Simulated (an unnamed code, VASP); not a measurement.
**One calculation of BiTe, two programs**

```
CELL_PARAMETERS angstrom
2.42271 1.39875 3.31729
-2.42271 1.39875 3.31729
0.00000 -2.79750 3.31729
ATOMIC_POSITIONS crystal
Bi 0.50000 0.50000 0.50000
Te 0.00000 0.00000 0.00000
```

Alike in both runs: task single point; functional PBE-based screened hybrid with a share of 0.5 of exact exchange and HFSCREEN = 0.2078699; k mesh 4 × 4 × 4; occupations fermi-dirac, width 0.05 eV; no spin polarisation.

|  | VASP | unnamed code |
| --- | --- | --- |
| version | VASP 6.6.1 | unnamed code |
| potentials or method | VASP PAW PBE potentials, release 64 (Bi_d, Te) | unnamed-code PAW |
| plane-wave cutoff (eV) | 520 | 420 |
| valence electrons in the cell | 21 | 31 |

The unnamed code gave:

* gap on the k mesh at the Fermi level (eV): none
* pressure (GPa): -3.4
* traceless stress, the component that is largest in VASP (GPa): 0.45

Question: Which values does VASP return?

Answer: gap on the k mesh at the Fermi level (eV): none; pressure (GPa): -4.0; traceless stress, the component that is largest in VASP (GPa): 0.63.

VASP's potentials were made for PBE, not for PBE-based screened hybrid. A gap of «none» marks a metal or a gap that the smearing closes. VASP's potentials hold 21 valence electrons a cell and the unnamed code's 31, so a difference there can come from the potentials and not from the codes.

The k mesh is coarse, so the values compare programs but aren't converged. Spin-orbit coupling is off throughout.

Cost of the runs:

|  | VASP | unnamed code |
| --- | --- | --- |
| wall time | not given | 17 s |
| run on | 1 core | 2 threads |
| processor | Intel Xeon Platinum 8259CL (Skylake/Cascade Lake) | Arm Neoverse V2 |
| launch command | `mpirun -np 1 vasp_std > vasp.out` | `dft run input.yaml --threads 2 --pin off --max-ram 5632MiB --backend cpu --events-out ev --progress --plain --runs-dir out` |

Each time is that of a single run on a shared host, so it is rough. A run may also have computed things that aren't shown. The unnamed code was a development build. These times show the scale of the cost.
